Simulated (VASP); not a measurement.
A run of VASP 6.6.1:

INCAR

```
SYSTEM = Mo
  PREC = Accurate
  ENCUT = 400
  EDIFF = 1E-8
  ISMEAR = -1
  SIGMA = 0.05
  LREAL = .False.
  LASPH = .True.
  NELM = 120
  ALGO = Normal
  ISIF = 2
  LWAVE = .False.
  LCHARG = .False.
  GGA = PE
  LEFG = .True.
  NBANDS = 21
  GGA_COMPAT = .False.
```

The input KPOINTS:

```
regular mesh
0
Gamma
  11 11 11
  0 0 0
```

The input POSCAR:

```
Mo
1.0
    0.0000000000      2.8675932216      2.8675932216
    2.8675932216      0.0000000000      2.8675932216
    2.8675932216      2.8675932216      0.0000000000
Mo
2
Direct
    0.0000000000      0.0000000000      0.0000000000
    0.2500000000      0.2500000000      0.2500000000
```

Potentials or basis: VASP PAW PBE potentials, release 64 (Mo_sv).

The run is started by

```bash
$ cat potpaw_PBE.64/Mo_sv/POTCAR > POTCAR
$ mpirun -np 1 vasp_std > vasp.out
```

Hardware: 1 thread of Intel Xeon 8481C, on a shared host.

**Question.** How long does it take, and how much memory?

**Answer.** It took 29 s on 1 thread of Intel Xeon 8481C, on a shared host, peak memory 0.17 GiB. Counts: scf iterations 15, k points 56.
